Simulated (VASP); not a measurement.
Input of a VASP 6.6.1 run:

The input INCAR:

```
PREC     = Accurate       # precision mode
ENCUT    = 520            # plane-wave cutoff, eV
EDIFF    = 1E-6           # SCF threshold, eV
ISMEAR   = 0              # smearing method
SIGMA    = 0.02           # smearing width, eV
LREAL    = Auto         
LASPH    = T              # aspherical terms in the spheres
NELM     = 60             # most SCF steps
ALGO     = Normal         # electronic algorithm
ISIF     = 2              # what is computed and relaxed
LWAVE    = F              # write WAVECAR
LCHARG   = T              # write CHGCAR
GGA      = PE             # functional
LELF     = T              # ELF
LVHAR    = T            
NBANDS   = 46             # bands
```

File KPOINTS:

```
regular mesh
0
Gamma
  12 12 2
```

File POSCAR:

```
SiC
1.0
    2.9665144022      0.0000000000      0.0000000000
   -1.4832572011      2.5690768330      0.0000000000
    0.0000000000      0.0000000000     19.3928978821
Si C
8 8
Direct
    0.3333333333      0.6666666667      0.2501527946
    0.6666666667      0.3333333333      0.7501527946
    0.3333333333      0.6666666667      0.6249907541
    0.6666666667      0.3333333333      0.1249907541
    0.0000000000      0.0000000000      0.0000808743
    0.0000000000      0.0000000000      0.5000808743
    0.3333333333      0.6666666667      0.8751391659
    0.6666666667      0.3333333333      0.3751391659
    0.3333333333      0.6666666667      0.9689023616
    0.6666666667      0.3333333333      0.4689023616
    0.0000000000      0.0000000000      0.0938665873
    0.0000000000      0.0000000000      0.5938665873
    0.3333333333      0.6666666667      0.3441037337
    0.6666666667      0.3333333333      0.8441037337
    0.3333333333      0.6666666667      0.7187637286
    0.6666666667      0.3333333333      0.2187637286
```

Potentials or basis: VASP PAW PBE potentials, release 64 (Si, C).

Launch:

```console
$ cat potpaw_PBE.64/Si/POTCAR potpaw_PBE.64/C/POTCAR > POTCAR
$ mpirun -np 1 vasp_std > vasp.out
```

Q: What does it give for the band gap on the k mesh?

A: 1.71 eV (least direct gap 2.82 eV).

Q: What does it give for the pressure?

A: 34.8 GPa.

Forces on the atoms (eV/Å):
```
Si   0.000  0.000 -0.003
Si   0.000  0.000 -0.003
Si   0.000  0.000  0.000
Si   0.000  0.000  0.000
Si   0.000  0.000  0.000
Si   0.000  0.000  0.000
Si   0.000  0.000  0.001
Si   0.000  0.000  0.001
C    0.000  0.000  0.000
C    0.000  0.000  0.000
C    0.000  0.000 -0.002
C    0.000  0.000 -0.002
C    0.000  0.000  0.004
C    0.000  0.000  0.004
C    0.000  0.000 -0.001
C    0.000  0.000 -0.001
```

Caveat: the cell stands under pressure. A k mesh can miss the band edges.

Time and hardware: the PBE single point behind this (16 atoms in its input) took 10 min of wall time on one MPI rank of virtual AMD Turin. The host was shared, so the time is rough.
